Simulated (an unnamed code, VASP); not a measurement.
# Hf in VASP and in the unnamed code

```
Hf
1.0
     3.20476    0.00000    0.00000
    -1.60238    2.77541    0.00000
     0.00000    0.00000    5.06758
Hf
2
Cartesian
  0.0000 1.8503 3.8007
  1.6024 0.9251 1.2669
```

Alike in both runs: task single point; functional PBE; k mesh 12 × 12 × 7; occupations gaussian, width 0.1 eV; no spin polarisation.

|  | VASP | unnamed code |
| --- | --- | --- |
| version | VASP 6.6.1 | unnamed code |
| potentials or method | VASP PAW PBE potentials, release 64 (Hf_pv) | scalar-relativistic, plane waves, PAW |
| plane-wave cutoff (eV) | 520 | 420 |
| valence electrons in the cell | 20 | 52 |

VASP gave:

```
gap on the k mesh at the Fermi level (eV) : none
pressure (GPa)                            : -0.4
```

Problem. What did the unnamed code give for the same quantities?

Solution. gap on the k mesh at the Fermi level (eV): none; pressure (GPa): 0.0.

A gap of «none» marks a metal or a gap that the smearing closes. VASP's potentials hold 20 valence electrons a cell and the unnamed code's 52, so a difference there can come from the potentials and not from the codes.

Spin-orbit coupling is off throughout.

Run times:

|  | VASP | unnamed code |
| --- | --- | --- |
| wall time | not given | 2.7 s |
| run on | 1 core | 2 threads |
| processor | AMD EPYC 9R45 (Zen 5) | Arm Neoverse V1 |
| launch command | `mpirun -np 1 vasp_std > vasp.out` | `dft run input.yaml --threads 2 --pin off --max-ram 5632MiB --backend cpu --events-out ev --progress --plain --runs-dir out` |

Each run was timed once on a host shared with other jobs, which can slow it. A time includes anything else that the run computed. The unnamed code was a development build. These times show the scale of the cost.
